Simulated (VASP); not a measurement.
# ErC3 (R3m) in VASP: relaxation of cell and atoms with PBE

Aim: the relaxation of cell and atoms of ErC3 with PBE.

All numbers are computed with VASP 6.6.1; they aren't measurements. Logs are shortened: lines on timing, memory, paths and dates and some standing lists are left out, and cuts for length are marked.

### 1 The cell of the first run

The structure is trigonal, space group R3m (No. 160). Conventional cell: a = 6.894 Å, b = 6.894 Å, c = 4.204 Å, α = 90.00°, β = 90.00°, γ = 120.00°. Within 3.2 Å of Er (site symmetry 3m) lie 6 C at 2.41 to 2.46 Å. Within 3.2 Å of C (site symmetry m) lie 2 Er at 2.41 to 2.46 Å and 4 C at 2.43 Å.

The cell was generated, and may not be a known phase.

### 2 Relaxation of cell and atoms, PBE

File INCAR:

```
SYSTEM = ErC3
ALGO     = Normal         ! electronic algorithm
EDIFF    = 1E-7           ! SCF threshold, eV
EDIFFG   = -0.08          ! ionic threshold
ENCUT    = 600            ! plane-wave cutoff, eV
GGA      = PE             ! functional
GGA_COMPAT= .False.      
IBRION   = 2              ! ionic algorithm
ISIF     = 3              ! what is computed and relaxed
ISMEAR   = 0              ! smearing method
LASPH    = .True.         ! aspherical terms in the spheres
LCHARG   = .False.        ! write CHGCAR
LMAXMIX  = 6              ! l up to which the mixer works
LREAL    = .False.        ! projectors in reciprocal space
LWAVE    = .False.        ! write WAVECAR
NELM     = 200            ! most SCF steps
NELMIN   = 4            
NSW      = 36             ! ionic steps
PREC     = Accurate       ! precision mode
SIGMA    = 0.2            ! smearing width, eV
```

File KPOINTS:

```
k-points
0
Gamma
  6 6 6
  0 0 0
```

File POSCAR:

```
ErC3
1.0
    3.4471051600      1.9901870900      1.4014345400
   -3.4471051600      1.9901870900      1.4014345400
    0.0000000000     -3.9803741800      1.4014345400
Er C
1 3
Direct
    0.0000000000      0.0000000000      0.0000000000
    0.5084999800      0.0069000000      0.5084999800
    0.5084999800      0.5084999800      0.0069000000
    0.0069000000      0.5084999800      0.5084999800
```

Potentials or basis: VASP PAW PBE potentials, release 64 (Er_3, C), 4f in core.

Started as:

```console
> cat potpaw_PBE.64/Er_3/POTCAR potpaw_PBE.64/C/POTCAR > POTCAR
> mpirun -np 1 vasp_std > vasp.out
```

OUTCAR:

```text
SYSTEM = ErC3
   EDIFF = 1E-7
   EDIFFG = -0.08
   ENCUT = 600
   GGA = PE
   IBRION = 2
   ISIF = 3
   ISMEAR = 0
   LASPH = .True.
   LREAL = .False.
   NELM = 200
   NELMIN = 4
   NSW = 36
   PREC = Accurate

 ion  position               nearest neighbor table
   1  0.000  0.000  0.000-   3 2.41   2 2.41   4 2.41   3 2.46   4 2.46   2 2.46
   2  0.508  0.007  0.508-   1 2.41   1 2.46
   3  0.508  0.508  0.007-   1 2.41   1 2.46
   4  0.007  0.508  0.508-   1 2.41   1 2.46

  LATTYP: Found a trigonal (rhomboedric) cell.
 ALAT       =     4.2198812048
 COS(alpha) =    -0.3345615535

  Lattice vectors:

 A1 = (   3.4471051600,   1.9901870900,   1.4014345400)
 A2 = (  -3.4471051600,   1.9901870900,   1.4014345400)
 A3 = (   0.0000000000,  -3.9803741800,   1.4014345400)

Analysis of symmetry for initial positions (statically):
=====================================================================
 Subroutine PRICEL returns:
 Original cell was already a primitive cell.

 Routine SETGRP: Setting up the symmetry group for a
 trigonal (rhombohedral) supercell.

 Subroutine GETGRP returns: Found  6 space group operations
 (whereof  6 operations were pure point group operations)
 out of a pool of 12 trial point group operations.

The static configuration has the point symmetry C_3v.

Analysis of symmetry for dynamics (positions and initial velocities):
=====================================================================
 Subroutine PRICEL returns:
 Original cell was already a primitive cell.

 Routine SETGRP: Setting up the symmetry group for a
 trigonal (rhombohedral) supercell.

 Subroutine GETGRP returns: Found  6 space group operations
 (whereof  6 operations were pure point group operations)
 out of a pool of 12 trial point group operations.

The dynamic configuration has the point symmetry C_3v.

 Subroutine INISYM returns: Found  6 space group operations
 (whereof  6 operations are pure point group operations),
 and found     1 'primitive' translations

----------------------------------------------------------------------------------------

                                     Primitive cell

  volume of cell :      57.6863

  direct lattice vectors                    reciprocal lattice vectors
     3.447105160  1.990187090  1.401434540     0.145049245  0.083744221  0.237851518
    -3.447105160  1.990187090  1.401434540    -0.145049245  0.083744221  0.237851518
     0.000000000 -3.980374180  1.401434540     0.000000000 -0.167488441  0.237851518

  length of vectors
     4.219881208  4.219881208  4.219881205     0.290905006  0.290905006  0.290905006

  position of ions in fractional coordinates (direct lattice)
     0.000000000  0.000000000  0.000000000
     0.508499980  0.006900000  0.508499980
     0.508499980  0.508499980  0.006900000
     0.006900000  0.508499980  0.508499980

  ion indices of the primitive-cell ions
   primitive index   ion index
                 1           1
                 2           2
                 3           3
                 4           4

----------------------------------------------------------------------------------------

 KPOINTS: k-points

Automatic generation of k-mesh.
 Grid dimensions read from file:
 generate k-points for:    6    6    6

 Generating k-lattice:

  Cartesian coordinates                     Fractional coordinates (reciprocal lattice)
     0.024174874  0.013957370  0.039641920     0.166666667 -0.000000000 -0.000000000
    -0.024174874  0.013957370  0.039641920    -0.000000000  0.166666667 -0.000000000
     0.000000000 -0.027914740  0.039641920    -0.000000000 -0.000000000  0.166666667

  Length of vectors
     0.048484168  0.048484168  0.048484168

  Shift w.r.t. Gamma in fractional coordinates (k-lattice)
     0.000000000  0.000000000  0.000000000

 Subroutine IBZKPT returns following result:
 ===========================================

 Found     32 irreducible k-points:

 Following reciprocal coordinates:
            Coordinates               Weight
  0.000000  0.000000  0.000000      1.000000
  0.166667  0.000000 -0.000000      6.000000
  0.333333  0.000000  0.000000      6.000000
  0.500000 -0.000000 -0.000000      3.000000
  0.166667  0.166667 -0.000000      6.000000
  0.333333  0.166667 -0.000000     12.000000
[... 16 lines left out ...]
  0.500000  0.500000  0.166667      6.000000
 -0.333333  0.500000  0.166667     12.000000
 [... further k-points ...]
   k-points           NKPTS =     32   k-points in BZ     NKDIM =     32   number of bands    NBANDS=     14
   number of dos      NEDOS =    301   number of ions     NIONS =      4
   total plane-waves  NPLWV =  46656
   dimension x,y,z NGX =    36 NGY =   36 NGZ =   36
   dimension x,y,z NGXF=    72 NGYF=   72 NGZF=   72
   ions per type =               1   3
   NGX,Y,Z   is equivalent  to a cutoff of  14.18, 14.18, 14.18 a.u.
   NGXF,Y,Z  is equivalent  to a cutoff of  28.37, 28.37, 28.37 a.u.
 SYSTEM =  ErC3
   PREC   = accura    normal or accurate (medium, high low for compatibility)
   ISTART =      0    job   : 0-new  1-cont  2-samecut
   ICHARG =      2    charge: 1-file 2-atom 10-const
   ISPIN  =      1    spin polarized calculation?
   LNONCOLLINEAR =      F non collinear calculations
   LSORBIT =      F    spin-orbit coupling
   LASPH  =      T    aspherical Exc in radial PAW
   ENCUT  =  600.0 eV  44.10 Ry    6.64 a.u.   8.43  8.43  8.43*2*pi/ulx,y,z
   NELM   =    200;   NELMIN=  4; NELMDL= -5     # of ELM steps
   EDIFF  = 0.1E-06   stopping-criterion for ELM
   LREAL  =      F    real-space projection
   EDIFFG = -.8E-01   stopping-criterion for IOM
   NSW    =     36    number of steps for IOM
   IBRION =      2    ionic relax: 0-MD 1-quasi-New 2-CG
   NFREE  =      1    steps in history (QN), initial steepest desc. (CG)
   ISIF   =      3    stress and relaxation
   ISYM   =      2    0-nonsym 1-usesym 2-fastsym
   POTIM  = 0.5000    time-step for ionic-motion
   TEBEG  =    0.0;   TEEND  =   0.0 temperature during run
   PSTRESS=    0.0 pullay stress
   NELECT =      21.0000    total number of electrons
   NUPDOWN=      -1.0000    fix difference up-down
   EMIN   =  10.00;   EMAX   =-10.00  energy-range for DOS
   EFERMI =   0.00;   METHOD = LEGACY
   ISMEAR =     0;   SIGMA  =   0.20  broadening in eV -4-tet -1-fermi 0-gaus
   EFERMI_NEDOS =   21; number of points for ismear=-14 and -15
   IALGO  =     38    algorithm
   IMIX   =      4    mixing-type and parameters
     AMIX     =   0.40;   BMIX     =  1.00
     AMIX_MAG =   1.60;   BMIX_MAG =  1.00
  volume/ion in A,a.u.               =      14.42        97.32
  Fermi-wavevector in a.u.,A,eV,Ry     =   1.168935  2.208967 18.591129  1.366409
  Thomas-Fermi vector in A             =   2.305415
   LORBIT       =      0    0 simple, 1 ext, 2 COOP (PROOUT), +10 PAW based schemes
   GGA     = PE    functional components
   LHFCALC =     F    Hartree Fock is set to
   AEXX    =    0.0000 exact exchange contribution
   IVDW    =     0    specifies the selected vdW correction
   LEPSILON=     F    determine dielectric tensor
   LRPA    =     F    only Hartree local field effects (RPA)
 conjugate gradient relaxation of ions
 non-spin polarized calculation
 Gauss-broadening in eV      SIGMA  =   0.20
  energy-cutoff  :      600.00
  volume of cell :       57.69
 maximum number of plane-waves:      1961
 NGX is ok and might be reduce to    36
   NGX = 17   NGY = 17   NGZ = 17

--------------------------------------- Ionic step        1  -------------------------------------------

 number of electron      21.0000001 magnetization

 Free energy of the ion-electron system (eV)
  ---------------------------------------------------
  ext. energy  EPLUGINS =         0.00000000
  ---------------------------------------------------
  free energy    TOTEN  =       -22.47042047 eV

  energy without entropy =      -22.41835471  energy(sigma->0) =      -22.44438759

------------------------ aborting loop because EDIFF is reached ----------------------------------------

  FORCE on cell =-STRESS in cart. coord.  units (eV):
  Direction    XX          YY          ZZ          XY          YZ          ZX
  --------------------------------------------------------------------------------------
  -------------------------------------------------------------------------------------
  Total       -4.8072580     -4.8072580     -4.7783866      0.0000000      0.0000000      0.0000000
  in kB     -133.5166761   -133.5166759   -132.7148003      0.0000000      0.0000000      0.0000000
  external PRESSURE =    -133.2493841 kB  Pullay stress =       0.0000000 kB
[... 137 lines left out ...]
  energy  without entropy=      -22.8084670080  energy(sigma->0) =      -22.82871879

--------------------------------------- Ionic step        5  -------------------------------------------

 number of electron      21.0000000 magnetization

 Free energy of the ion-electron system (eV)
  ---------------------------------------------------
  ext. energy  EPLUGINS =         0.00000000
  ---------------------------------------------------
  free energy    TOTEN  =       -22.84954434 eV

  energy without entropy =      -22.80903073  energy(sigma->0) =      -22.82928754

 E-fermi :   3.7196     XC(G=0): -11.1837

 val. band max:        3.6808259304   @ k =  -0.3333   0.1667  -0.0000
 cond. band min:       3.8380761868   @ k =   0.5000   0.5000   0.1667
 fundamental gap:      0.1572502563
 Fermi energy:         3.7195613484

 k-point     1 :       0.0000    0.0000    0.0000
  band No.  band energies     occupation
      1     -19.0982      2.00000
      2     -19.0982      2.00000
      3     -19.0982      2.00000
      4      -9.1159      2.00000
      5      -3.2605      2.00000
      6      -3.2605      2.00000
      7       0.8710      2.00000
      8       0.8919      2.00000
      9       0.8919      2.00000
     10       4.3294      0.00002
     11       4.3294      0.00002
     12       4.3387      0.00001
     13       6.1120      0.00000
     14       6.1342      0.00000
[... 375 lines left out ...]
 k-point    24 :      -0.3333    0.5000    0.1667
  band No.  band energies     occupation
      1     -19.2584      2.00000
      2     -19.2030      2.00000
      3     -19.1383      2.00000
      4      -6.7543      2.00000
      5      -6.1987      2.00000
      6      -3.4212      2.00000
      7       0.2550      2.00000
      8       0.5119      2.00000
      9       1.4377      2.00000
     10       3.4294      1.95978
     11       4.0366      0.02498
     12       4.1185      0.00479
     13       6.9556      0.00000
     14       8.1749      0.00000

 [... further k-points ...]

------------------------ aborting loop because EDIFF is reached ----------------------------------------

  FORCE on cell =-STRESS in cart. coord.  units (eV):
  Direction    XX          YY          ZZ          XY          YZ          ZX
  --------------------------------------------------------------------------------------
  -------------------------------------------------------------------------------------
  Total       -0.0978164     -0.0978164     -0.0758623      0.0000000      0.0000000      0.0000000
  in kB       -3.1379029     -3.1379029     -2.4336235      0.0000000      0.0000000      0.0000000
  external PRESSURE =      -2.9031431 kB  Pullay stress =       0.0000000 kB
[... 19 lines left out ...]
  FREE ENERGIE OF THE ION-ELECTRON SYSTEM (eV)
  ---------------------------------------------------
  free  energy   TOTEN  =       -22.8495443374 eV

  energy  without entropy=      -22.8090307344  energy(sigma->0) =      -22.82928754

 reached required accuracy - stopping structural energy minimisation
```

Wall time 77 s (1 thread of AMD EPYC 9R45 (Zen 5), shared host); peak memory 0.21 GiB.

Results:

* Free energy: -22.8495 eV
* Relaxed volume: 12.49 Å³/atom
* Relaxed cell: a = 4.021 Å, b = 4.021 Å, c = 4.021 Å, α = 109.54°, β = 109.54°, γ = 109.54°
* Space group after relaxing (to 0.1 Å): Im-3m (No. 229)
* Energy gained by relaxing: 94.8 meV/atom
* Ionic steps: 5
* Pressure after relaxing: -0.3 GPa
* Largest force after relaxing: 0.062 eV/Å
* Band gap on the k mesh: zero (an odd number of electrons rules out a gap without spin polarisation)

Forces in eV/Å, atoms in the order of the input:
```
Er   0.000  0.000 -0.062
C    0.018 -0.010  0.021
C    0.000  0.021  0.021
C   -0.018 -0.010  0.021
```

Step by step:
| step | energy change (eV) | largest force (eV/Å) | pressure (GPa) | volume (Å³) |
| --- | --- | --- | --- | --- |
| 1 | 0.0000 | 0.3654 | -13.32 | 57.69 |
| 2 | -0.3591 | 0.0317 | 4.18 | 48.24 |
| 3 | -0.3787 | 0.1137 | 0.15 | 49.76 |
| 4 | -0.3786 | 0.1222 | -0.21 | 49.91 |
| 5 | -0.3791 | 0.0624 | -0.29 | 49.94 |

Final structure:
```xyz
4
Lattice="3.2848 1.8965 1.3362 -3.2848 1.8965 1.3362 0.0000 -3.7929 1.3362" Properties=species:S:1:pos:R:3 pbc="T T T"
Er    0.0000    0.0000    0.0189
C     1.6373   -0.9453    1.3619
C     0.0000    1.8906    1.3619
C    -1.6373   -0.9453    1.3619
```

Caveat: spin-orbit coupling is left out, which moves the levels of the heavy elements; the 4f electrons are frozen in the core, so they carry no moment and show no levels; an odd number of electrons without spin polarisation forces a metal; a magnetic or distorted state may lie lower; the relaxation stopped at a loose force limit of 0.08 eV/Å, so its end isn't a converged minimum. Spin polarisation is off, so any magnetic state and its effect on volume and gap are missing.

The gap in the log of VASP goes by the Fermi energy; the results here count the filled bands.